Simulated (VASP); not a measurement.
Set up this calculation in VASP 6.6.1, as the native input.

* Task: single point
* Functional: PBE
* Potentials or basis: VASP PAW PBE potentials, release 64 (B, N)
* Cutoff: 600 eV
* k mesh: 12 × 12 × 6
* Occupations: gaussian, width 0.05 eV
* Spin: no spin polarisation
* Dipole correction: no
* Further INCAR settings: ALGO = Normal; EDIFF = 1e-06; NBANDS = 16

The structure of BN lies in POSCAR:

```
BN
1.0
    2.5149920951      0.0000000000      0.0000000000
   -1.2574960475      2.1780470446      0.0000000000
    0.0000000000      0.0000000000      4.3587327999
B N
2 2
Direct
    0.6666666667      0.3333333333      0.9998064452
    0.3333333333      0.6666666667      0.4998064452
    0.6666666667      0.3333333333      0.6015223915
    0.3333333333      0.6666666667      0.1015223915
```

This cell differs from its parent crystal: atoms shifted along a free coordinate, c/a of the conventional cell at fixed volume 1.7331.

These files were run (other wordings do the same):

INCAR

```
PREC = Accurate ; ENCUT = 600
EDIFF = 1E-6 ; ISMEAR = 0
SIGMA = 0.05 ; LREAL = F
LASPH = T ; NELM = 120
ALGO = Normal ; ISIF = 2
LWAVE = F ; LCHARG = T
GGA = PE ; LELF = T
LVHAR = T ; NBANDS = 16
GGA_COMPAT = F
```

KPOINTS

```
Automatic mesh
0
Gamma
  12 12 6
```

Potentials or basis: VASP PAW PBE potentials, release 64 (B, N).

The run is started by

```console
$ cat potpaw_PBE.64/B/POTCAR potpaw_PBE.64/N/POTCAR > POTCAR
$ mpirun -np 1 vasp_std > vasp.out
```

Results of the run:

The pressure is 7.3 GPa and the largest force is 1.425 eV/Å. The band gap on the k mesh is 5.51 eV (least direct gap 6.19 eV).

Caveat: the stress differs along the axes, from -14 to 18 GPa; forces of over 1 eV/Å act on the atoms, so gaps and moduli don't describe the material at rest.

Wall time 43 s on 1 thread of Intel Xeon 8481C, on a shared host, peak memory 0.15 GiB.
